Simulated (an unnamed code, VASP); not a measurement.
**Pt in VASP and in the unnamed code**

INCAR

```
SYSTEM = Pt
PREC = Accurate
ENCUT = 520
EDIFF = 1E-6
ISMEAR = -1
SIGMA = 0.1
LREAL = .False.
LASPH = .True.
NELM = 100
ALGO = Normal
ISIF = 2
LWAVE = .False.
LCHARG = .False.
GGA = CA
NBANDS = 11
```

File KPOINTS:

```
Automatic mesh
0
Gamma
  20 20 20
  0 0 0
```

Contents of POSCAR:

```
Pt
1.0
    0.0000000000      1.9474302061      1.9474302061
    1.9474302061      0.0000000000      1.9474302061
    1.9474302061      1.9474302061      0.0000000000
Pt
1
Direct
    0.0000000000      0.0000000000      0.0000000000
```

Input for the unnamed code:

```yaml
crystal:
  lattice:
    - [0.0, 1.9474302061, 1.9474302061]
    - [1.9474302061, 0.0, 1.9474302061]
    - [1.9474302061, 1.9474302061, 0.0]
  atoms:
    - { symbol: Pt, position: [0.0, 0.0, 0.0] }
hamiltonian:
  xc: lda
  pseudopotentials:
    kind: paw
    paw:
      Pt: "pseudopotentials/Pt.paw"
basis:
  ecutwfc: 420
  fft_grid_basis: typed
kpoints:
  mp_grid: { grid: [20, 20, 20], shift: [0, 0, 0] }
magnetization:
  spin_polarized: false
scf:
  occupations: { method: fermi_dirac, width: 0.1 }
  lower_state_search: "off"
output:
  stress: true
```

Alike in both runs: task single point; functional LDA; k mesh 20 × 20 × 20; occupations fermi-dirac, width 0.1 eV; no spin polarisation.

|  | VASP | unnamed code |
| --- | --- | --- |
| version | VASP 6.6.1 | unnamed code |
| potentials or method | VASP PAW LDA potentials, release 64 (Pt), cutoff 520 eV | plane waves (420 eV) with PAW, scalar-relativistic |
| valence electrons in the cell | 10 | 18 |

|  | VASP | unnamed code | unnamed code less VASP |
| --- | --- | --- | --- |
| pressure (GPa) | 0.9 | 0.1 | -0.76 |

LDA's correlation is that of Perdew and Zunger in VASP and of Perdew and Wang (1992) in the unnamed code. VASP's potentials hold 10 valence electrons a cell and the unnamed code's 18, so a difference there can come from the potentials and not from the codes.

Spin-orbit coupling is off throughout.

Cost of the runs:

|  | VASP | unnamed code |
| --- | --- | --- |
| wall time | not given | 1.2 s |
| run on | 1 core | 2 threads |
| processor | AMD EPYC 7R13 (Zen 3) | Arm Neoverse V2 |
| launch command | `mpirun -np 1 vasp_std > vasp.out` | `dft run input.yaml --threads 2 --pin off --max-ram 5120MiB --backend cpu --events-out ev --progress --plain --runs-dir out` |

Each run was timed once on a host shared with other jobs, which can slow it. A time includes anything else that the run computed. The unnamed code was a development build.
